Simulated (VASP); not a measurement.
# C (Fd-3m) in VASP: a series of runs

Aim: see how the results for C move with the level of theory and the settings. Levels: RPBE, PBE, r2SCAN+rVV10. Tasks: equation of state, G0W0 quasiparticle levels, elastic constants.

Everything below comes from runs of VASP 6.6.1. Logs are shortened: lines on timing, memory, paths and dates and some standing lists are left out, and cuts for length are marked.

## 1. The cell of the first run

It takes space group Fd-3m (No. 227, cubic). Conventional cell: a = 3.567 Å, b = 3.567 Å, c = 3.567 Å, α = 90.00°, β = 90.00°, γ = 90.00°. C (site symmetry -43m) has 4 C at 1.54 Å within 2.1 Å.

## 2. Equation of state, RPBE

POSCAR.step1

```
C
1.0
    0.0000000000      1.7281784585      1.7281784585
    1.7281784585      0.0000000000      1.7281784585
    1.7281784585      1.7281784585      0.0000000000
C
2
Direct
    0.7500000000      0.7500000000      0.7500000000
    0.5000000000      0.5000000000      0.5000000000
```

POSCAR.step2

```
C
1.0
    0.0000000000      1.7469644787      1.7469644787
    1.7469644787      0.0000000000      1.7469644787
    1.7469644787      1.7469644787      0.0000000000
C
2
Direct
    0.7500000000      0.7500000000      0.7500000000
    0.5000000000      0.5000000000      0.5000000000
```

POSCAR.step3

```
C
1.0
    0.0000000000      1.7653549299      1.7653549299
    1.7653549299      0.0000000000      1.7653549299
    1.7653549299      1.7653549299      0.0000000000
C
2
Direct
    0.7500000000      0.7500000000      0.7500000000
    0.5000000000      0.5000000000      0.5000000000
```

POSCAR.step4

```
C
1.0
    0.0000000000      1.7833700000      1.7833700000
    1.7833700000      0.0000000000      1.7833700000
    1.7833700000      1.7833700000      0.0000000000
C
2
Direct
    0.7500000000      0.7500000000      0.7500000000
    0.5000000000      0.5000000000      0.5000000000
```

POSCAR.step5

```
C
1.0
    0.0000000000      1.8010282771      1.8010282771
    1.8010282771      0.0000000000      1.8010282771
    1.8010282771      1.8010282771      0.0000000000
C
2
Direct
    0.7500000000      0.7500000000      0.7500000000
    0.5000000000      0.5000000000      0.5000000000
```

POSCAR.step6

```
C
1.0
    0.0000000000      1.8183469191      1.8183469191
    1.8183469191      0.0000000000      1.8183469191
    1.8183469191      1.8183469191      0.0000000000
C
2
Direct
    0.7500000000      0.7500000000      0.7500000000
    0.5000000000      0.5000000000      0.5000000000
```

POSCAR.step7

```
C
1.0
    0.0000000000      1.8353418006      1.8353418006
    1.8353418006      0.0000000000      1.8353418006
    1.8353418006      1.8353418006      0.0000000000
C
2
Direct
    0.7500000000      0.7500000000      0.7500000000
    0.5000000000      0.5000000000      0.5000000000
```

INCAR

```
SYSTEM = C
ALGO = Normal ; EDIFF = 1E-7
EFERMI = MIDGAP ; ENCUT = 660
GGA = RP ; GGA_COMPAT = .False.
ISIF = 2 ; ISMEAR = 0
LASPH = .True. ; LCHARG = .False.
LREAL = .False. ; LWAVE = .False.
NELM = 120 ; NSW = 0
PREC = Accurate ; SIGMA = 0.03
```

KPOINTS

```
k-points
0
Gamma
  11 11 11
```

Potentials or basis: VASP PAW PBE potentials, release 64 (C_GW).

The run is started by

```bash
> cat potpaw_PBE.64/C_GW/POTCAR > POTCAR
> cp POSCAR.step1 POSCAR
> mpirun -np 1 vasp_std > vasp.out
> cp POSCAR.step2 POSCAR
> mpirun -np 1 vasp_std > vasp.out
> cp POSCAR.step3 POSCAR
> mpirun -np 1 vasp_std > vasp.out
> cp POSCAR.step4 POSCAR
> mpirun -np 1 vasp_std > vasp.out
> cp POSCAR.step5 POSCAR
> mpirun -np 1 vasp_std > vasp.out
> cp POSCAR.step6 POSCAR
> mpirun -np 1 vasp_std > vasp.out
> cp POSCAR.step7 POSCAR
> mpirun -np 1 vasp_std > vasp.out
```

OUTCAR:

```text
SYSTEM = C
   EDIFF = 1E-7
   EFERMI = MIDGAP
   ENCUT = 660
   GGA = RP
   ISIF = 2
   ISMEAR = 0
   LASPH = .True.
   LREAL = .False.
   NELM = 120
   NSW = 0
   PREC = Accurate

 Found     56 irreducible k-points:

 Following reciprocal coordinates:
            Coordinates               Weight
  0.000000  0.000000  0.000000      1.000000
  0.090909  0.000000  0.000000      8.000000
  0.181818  0.000000  0.000000      8.000000
  0.272727  0.000000  0.000000      8.000000
  0.363636  0.000000  0.000000      8.000000
  0.454545  0.000000  0.000000      8.000000
   k-points           NKPTS =     56   k-points in BZ     NKDIM =     56   number of bands    NBANDS=      8
   number of dos      NEDOS =    301   number of ions     NIONS =      2
   total plane-waves  NPLWV =  13824
   dimension x,y,z NGX =    24 NGY =   24 NGZ =   24
   dimension x,y,z NGXF=    48 NGYF=   48 NGZF=   48
   ions per type =               2
   NGX,Y,Z   is equivalent  to a cutoff of  15.37, 15.37, 15.37 a.u.
   NGXF,Y,Z  is equivalent  to a cutoff of  30.74, 30.74, 30.74 a.u.
 SYSTEM =  C
   PREC   = accura    normal or accurate (medium, high low for compatibility)
   ISTART =      0    job   : 0-new  1-cont  2-samecut
   ICHARG =      2    charge: 1-file 2-atom 10-const
   ISPIN  =      1    spin polarized calculation?
   LNONCOLLINEAR =      F non collinear calculations
   LSORBIT =      F    spin-orbit coupling
   LASPH  =      T    aspherical Exc in radial PAW
   ENCUT  =  660.0 eV  48.51 Ry    6.96 a.u.   5.44  5.44  5.44*2*pi/ulx,y,z
   NELM   =    120;   NELMIN=  2; NELMDL=  0     # of ELM steps
   EDIFF  = 0.1E-06   stopping-criterion for ELM
   LREAL  =      F    real-space projection
   EDIFFG = 0.1E-05   stopping-criterion for IOM
   NSW    =      0    number of steps for IOM
   IBRION =     -1    ionic relax: 0-MD 1-quasi-New 2-CG
   NFREE  =      0    steps in history (QN), initial steepest desc. (CG)
   ISIF   =      2    stress and relaxation
   ISYM   =      2    0-nonsym 1-usesym 2-fastsym
   POTIM  = 0.5000    time-step for ionic-motion
   TEBEG  =    0.0;   TEEND  =   0.0 temperature during run

   SCALEE = 1.0000    scale energy and forces
   PSTRESS=    0.0 pullay stress
   NELECT =       8.0000    total number of electrons
   NUPDOWN=      -1.0000    fix difference up-down
   EMIN   =  10.00;   EMAX   =-10.00  energy-range for DOS
   EFERMI =   0.00;   METHOD = MIDGAP
   ISMEAR =     0;   SIGMA  =   0.03  broadening in eV -4-tet -1-fermi 0-gaus
   EFERMI_NEDOS =   21; number of points for ismear=-14 and -15
   IALGO  =     38    algorithm
   IMIX   =      4    mixing-type and parameters
     AMIX     =   0.40;   BMIX     =  1.00
     AMIX_MAG =   1.60;   BMIX_MAG =  1.00
  volume/ion in A,a.u.               =       6.18        41.72
  Fermi-wavevector in a.u.,A,eV,Ry     =   1.415939  2.675737 27.278092  2.004883
  Thomas-Fermi vector in A             =   2.537325
   LORBIT       =      0    0 simple, 1 ext, 2 COOP (PROOUT), +10 PAW based schemes
   GGA     = RP    functional components
   LHFCALC =     F    Hartree Fock is set to
   AEXX    =    0.0000 exact exchange contribution
   IVDW    =     0    specifies the selected vdW correction
   LEPSILON=     F    determine dielectric tensor
   LRPA    =     F    only Hartree local field effects (RPA)

   CSHIFT  =0.1000    complex shift for real part using Kramers Kronig

   OMEGAMAX=  -1.0    maximum frequency
 non-spin polarized calculation
 Gauss-broadening in eV      SIGMA  =   0.03
  energy-cutoff  :      660.00
  volume of cell :       12.36
 maximum number of plane-waves:       531
 NGX is ok and might be reduce to    24
   NGX = 11   NGY = 11   NGZ = 11

 number of electron       8.0000000 magnetization

 Free energy of the ion-electron system (eV)
  ---------------------------------------------------
  ext. energy  EPLUGINS =         0.00000000
  ---------------------------------------------------
  free energy    TOTEN  =       -17.18807938 eV

  energy without entropy =      -17.18807938  energy(sigma->0) =      -17.18807938

 E-fermi :  10.6418     XC(G=0): -12.7002

 val. band max:        8.6678335329   @ k =   0.0000   0.0000   0.0000
 cond. band min:      12.6156994545   @ k =   0.3636   0.3636   0.0000
 fundamental gap:      3.9478659215
 Fermi energy:        10.6417664937

 k-point     1 :       0.0000    0.0000    0.0000
  band No.  band energies     occupation
      1     -11.7558      2.00000
      2       8.6678      2.00000
      3       8.6678      2.00000
      4       8.6678      2.00000
      5      14.0280      0.00000
      6      14.0280      0.00000
      7      14.0280      0.00000
      8      20.0092      0.00000

 k-point     2 :       0.0909    0.0000    0.0000
  band No.  band energies     occupation
      1     -11.5402      2.00000
      2       7.3236      2.00000
      3       8.3242      2.00000
      4       8.3242      2.00000
      5      14.4806      0.00000
      6      14.4806      0.00000
      7      14.7327      0.00000
      8      20.2919      0.00000

 k-point     3 :       0.1818    0.0000    0.0000
  band No.  band energies     occupation
      1     -10.8980      2.00000
      2       4.6368      2.00000
      3       7.6031      2.00000
      4       7.6031      2.00000
      5      15.4251      0.00000
      6      15.4251      0.00000
      7      15.6223      0.00000
      8      21.1155      0.00000

 k-point     4 :       0.2727    0.0000    0.0000
  band No.  band energies     occupation
      1      -9.8436      2.00000
      2       1.7069      2.00000
      3       6.8962      2.00000
      4       6.8962      2.00000
      5      16.0708      0.00000
      6      16.2429      0.00000
      7      16.2429      0.00000
      8      22.2183      0.00000

 k-point     5 :       0.3636    0.0000    0.0000
  band No.  band energies     occupation
      1      -8.4213      2.00000
      2      -1.0743      2.00000
      3       6.3773      2.00000
      4       6.3773      2.00000
      5      16.2524      0.00000
      6      16.6558      0.00000
      7      16.6558      0.00000
      8      23.1543      0.00000

 k-point     6 :       0.4545    0.0000    0.0000
  band No.  band energies     occupation
      1      -6.8609      2.00000
      2      -3.3404      2.00000
      3       6.1083      2.00000
      4       6.1083      2.00000
      5      16.3171      0.00000
      6      16.7711      0.00000
      7      16.7711      0.00000
      8      23.6124      0.00000

 [... further k-points ...]
[... 5 lines left out ...]
  --------------------------------------------------------------------------------------
  -------------------------------------------------------------------------------------
  Total       -1.9556170     -1.9556170     -1.9556170     -0.0000000      0.0000000      0.0000000
  in kB     -253.4040310   -253.4040310   -253.4040310     -0.0000000      0.0000000      0.0000000
  external PRESSURE =    -253.4040310 kB  Pullay stress =       0.0000000 kB

 VOLUME and BASIS-vectors are now :
 -----------------------------------------------------------------------------
  energy-cutoff  :      660.00
  volume of cell :       12.36
      direct lattice vectors                 reciprocal lattice vectors
     0.000000000  1.835341801  1.835341801    -0.272428819  0.272428819  0.272428819
     1.835341801  0.000000000  1.835341801     0.272428819 -0.272428819  0.272428819
     1.835341801  1.835341801  0.000000000     0.272428819  0.272428819 -0.272428819

 POSITION                                       TOTAL-FORCE (eV/Angst)
 -----------------------------------------------------------------------------------
      2.75301      2.75301      2.75301         0.000000      0.000000      0.000000
      1.83534      1.83534      1.83534        -0.000000     -0.000000     -0.000000
 -----------------------------------------------------------------------------------
    total drift:                                0.000000      0.000000      0.000000

  FREE ENERGIE OF THE ION-ELECTRON SYSTEM (eV)
  ---------------------------------------------------
  free  energy   TOTEN  =       -17.1880793768 eV

  energy  without entropy=      -17.1880793768  energy(sigma->0) =      -17.18807938
```

OUTCAR.step2:

```text
SYSTEM = C
   EDIFF = 1E-7
   EFERMI = MIDGAP
   ENCUT = 660
   GGA = RP
[... 187 lines left out ...]
      2.62045      2.62045      2.62045        -0.000000     -0.000000      0.000000
      1.74696      1.74696      1.74696         0.000000      0.000000     -0.000000
 -----------------------------------------------------------------------------------
    total drift:                                0.000000      0.000000      0.000000

  FREE ENERGIE OF THE ION-ELECTRON SYSTEM (eV)
  ---------------------------------------------------
  free  energy   TOTEN  =       -17.1546080071 eV

  energy  without entropy=      -17.1546080071  energy(sigma->0) =      -17.15460801
```

Wall time 27 s (1 thread of Intel Xeon Platinum 8488C (Sapphire Rapids), shared host); peak memory 0.13 GiB.

What came out:

| Property | Result |
| --- | --- |
| Equilibrium volume | 5.77 Å³/atom |
| Bulk modulus | 419 GPa |
| Pressure derivative of the bulk modulus | 3.7 |

Energy against volume, from the lowest point:
```csv
volume (Å³/atom),energy (meV/atom)
5.161,100.67
5.332,49.49
5.502,17.25
5.672,1.48
5.842,0.00
6.012,10.96
6.182,32.75
```

Caveat: the PAW data sets were made with another functional, which shifts forces and pressure a little. Zero-point motion and thermal expansion aren't in these numbers.

## 3. G0W0 quasiparticle levels, PBE

POSCAR

```
C
1.0
    0.0000000000      1.7833700000      1.7833700000
    1.7833700000      0.0000000000      1.7833700000
    1.7833700000      1.7833700000      0.0000000000
C
2
Direct
    0.7500000000      0.7500000000      0.7500000000
    0.5000000000      0.5000000000      0.5000000000
```

INCAR.step1

```
SYSTEM = C
PREC = Accurate
ENCUT = 500
EDIFF = 1E-8
ISMEAR = 0
SIGMA = 0.01
LREAL = .False.
LASPH = .True.
NELM = 60
ALGO = Normal
LWAVE = .True.
LCHARG = .False.
GGA = PE
```

INCAR.step2

```
SYSTEM = C
PREC = Accurate
ENCUT = 500
EDIFF = 1E-8
ISMEAR = 0
SIGMA = 0.01
LREAL = .False.
LASPH = .True.
NELM = 1
ALGO = Exact
LWAVE = .True.
LCHARG = .False.
GGA = PE
NBANDS = 37
LOPTICS = .True.
ISTART = 1
```

INCAR.step3

```
SYSTEM = C
PREC = Accurate
ENCUT = 500
EDIFF = 1E-8
ISMEAR = 0
SIGMA = 0.01
LREAL = .False.
LASPH = .True.
ALGO = EVGW0
LWAVE = .False.
LCHARG = .False.
GGA = PE
NELMGW = 1
NBANDS = 37
ENCUTGW = 120.0
NOMEGA = 48
PRECFOCK = Fast
ISTART = 1
NBANDSGW = 12
```

KPOINTS

```
Automatic mesh
0
Gamma
  8 8 8
  0 0 0
```

Potentials or basis: VASP PAW PBE potentials, release 64 (C_GW).

The run is started by

```bash
> cat potpaw_PBE.64/C_GW/POTCAR > POTCAR
> cp INCAR.step1 INCAR
> mpirun -np 1 vasp_std > vasp.out
> cp INCAR.step2 INCAR
> mpirun -np 1 vasp_std > vasp.out
> cp INCAR.step3 INCAR
> mpirun -np 1 vasp_std > vasp.out
```

OUTCAR:

```text
SYSTEM = C
   PREC = Accurate
   ENCUT = 500
   EDIFF = 1E-8
   ISMEAR = 0
   LREAL = .False.
   LASPH = .True.
   GGA = PE
   NELMGW = 1
   ENCUTGW = 120.0
   PRECFOCK = Fast
   ISTART = 1

 ion  position               nearest neighbor table
   1  0.750  0.750  0.750-   2 1.54   2 1.54   2 1.54   2 1.54
   2  0.500  0.500  0.500-   1 1.54   1 1.54   1 1.54   1 1.54

[... 202 lines left out ...]
      3       9.7614       9.4530     -17.1656     -16.7934     -19.1029       0.8285       2.0000       0.0721
      4       9.7614       9.4530     -17.1656     -16.7934     -19.1029       0.8285       2.0000       0.0721
      5      15.3538      16.6742     -13.9178     -15.5187      -9.3818       0.8248       0.0000      -0.1024
      6      15.3538      16.6742     -13.9178     -15.5187      -9.3818       0.8248       0.0000      -0.1024
      7      15.3538      16.6742     -13.9178     -15.5187      -9.3818       0.8248       0.0000      -0.1024
      8      23.0831      24.4094     -14.6681     -16.3785      -7.8066       0.7755       0.0000      -0.2426
      9      29.0573      29.5603     -11.2459     -11.8667      -4.3379       0.8103       0.0000      -0.4150
     10      36.3011      37.6298     -12.2834     -13.8804      -5.9098       0.8320       0.0000      -0.5856
     11      36.3011      37.6298     -12.2834     -13.8804      -5.9098       0.8320       0.0000      -0.5856
     12      37.3039      38.0158     -10.6558     -11.5127      -3.2657       0.8309       0.0000      -1.0476
[... 356 lines left out ...]
      1      -4.9299      -6.1531     -17.3333     -15.7116     -24.2790       0.7542       2.0000       0.6389
      2      -2.6024      -3.7136     -16.2959     -14.8360     -21.9415       0.7612       2.0000       0.3809
      3       3.4470       2.5861     -16.8940     -15.8161     -20.6948       0.7987       2.0000       0.1532
      4       5.0728       4.3635     -16.7187     -15.8429     -19.9184       0.8099       2.0000       0.1202
      5      18.0642      19.2158     -12.8713     -14.2681      -7.6057       0.8245       0.0000      -0.1304
      6      19.2100      20.5326     -13.7415     -15.3710      -8.0983       0.8117       0.0000      -0.1518
      7      22.8141      24.4536     -14.3789     -16.4737      -7.6131       0.7826       0.0000      -0.2382
      8      24.6304      26.1902     -13.7123     -15.7215      -6.4461       0.7763       0.0000      -0.3051
      9      28.0927      29.1182     -12.1014     -13.3667      -5.5479       0.8104       0.0000      -0.3382
     10      33.6830      35.1569     -13.4662     -15.3596      -5.0588       0.7785       0.0000      -0.8110
     11      36.1047      37.2995     -12.1516     -13.6283      -4.6322       0.8091       0.0000      -0.8178
     12      38.9244      39.7026     -11.0706     -12.0133      -3.8085       0.8255       0.0000      -0.9565

 [... further k-points ...]
```

It took 7.3 min on 1 thread of AMD EPYC 7R13, shared host; peak memory 0.3 GiB.

What came out:

```yaml
Quasiparticle_gap: 5.29 eV
Least_direct_quasiparticle_gap: 7.22 eV
Band_gap_of_the_starting_levels_on_the_mesh: 4.13 eV
Least_direct_gap_of_the_starting_levels_on_the_mesh: 5.59 eV
```

Caveat: the k points lie up to 0.38 Å⁻¹ apart; the cutoff is under 1.25 times the usual one of these potentials, so pressure, stress and relaxed cells hold a basis-set (Pulay) error; bands, screening cutoff and mesh are small and nothing is extrapolated, so the quasiparticle values aren't converged.

## 4. Elastic constants, r2SCAN+rVV10 (6.52 Å³/atom)

This run uses another cell than the first one, of 6.52 Å³/atom.

INCAR

```
SYSTEM = C
PREC = Accurate
ENCUT = 660
EDIFF = 1E-8
ISMEAR = 0
SIGMA = 0.01
LREAL = .False.
LASPH = .True.
NELM = 120
ALGO = Normal
ISIF = 3
LWAVE = .False.
LCHARG = .False.
METAGGA = R2SCAN
LMIXTAU = .True.
LUSE_VDW = .True.
IVDW_NL = 2
BPARAM = 11.95
CPARAM = 0.0093
NBANDS = 11
IBRION = 6
NFREE = 2
POTIM = 0.015
NSW = 1
GGA_COMPAT = .False.
```

KPOINTS

```
Automatic mesh
0
Gamma
  10 10 10
  0 0 0
```

POSCAR

```
C
1.0
    0.0000000000      1.8684181200      1.8684181200
    1.8684181200      0.0000000000      1.8684181200
    1.8684181200      1.8684181200      0.0000000000
C
2
Direct
    0.2500000000      0.2500000000      0.2500000000
    1.0000000000      1.0000000000      1.0000000000
```

Potentials or basis: VASP PAW PBE potentials, release 64 (C).

The run is started by

```bash
> cat potpaw_PBE.64/C/POTCAR > POTCAR
> mpirun -np 1 vasp_std > vasp.out
```

It took 13 min on 1 thread of Intel Xeon 6975P-C (Granite Rapids), shared host; peak memory 0.27 GiB.

The run converged. Its results:

| Property | Result |
| --- | --- |
| Elastic constants C11, C12, C44 | 804, -29, 400 GPa |
| Voigt bulk modulus | 249 GPa |
| Highest phonon frequency at Γ | 1148 cm⁻¹ |

Phonon frequencies in cm⁻¹ (negative: imaginary):
| q point | frequencies |
| --- | --- |
| (0.000, 0.000, 0.000) | 0 0 0 1148 1148 1148 |

Elastic tensor in Voigt notation (GPa, in the Cartesian axes of the cell as first typed):
```
804 -29 -29   0   0   0
-29 804 -29   0   0   0
-29 -29 804   0   0   0
  0   0   0 400   0   0
  0   0   0   0 400   0
  0   0   0   0   0 400
```

Clamped-ion elastic tensor (GPa):
```
804 -29 -29   0   0   0
-29 804 -29   0   0   0
-29 -29 804   0   0   0
  0   0   0 407   0   0
  0   0   0   0 407   0
  0   0   0   0   0 407
```

Note on the elastic constants: the cell is under a tension of 50.8 GPa (a pressure of −50.8 GPa), the mean of the first three numbers on the first "in kB" line of OUTCAR. That line isn't among those quoted here. With IBRION = 6, VASP's tables follow a convention in which the nine constants of the upper-left block (C11, C12, …, C33) lack the cell's pressure, while stability, moduli and sound speeds follow from the slopes of stress against strain, which include it. So 50.8 GPa was taken from those nine, and the others, such as C44, are unchanged. That makes C11 804 GPa in place of 855, and the Voigt bulk modulus 249 GPa in place of 299.

Caveat: the cell is under stress, which shifts elastic constants; the PAW data sets were made with another functional, which shifts forces and pressure a little.
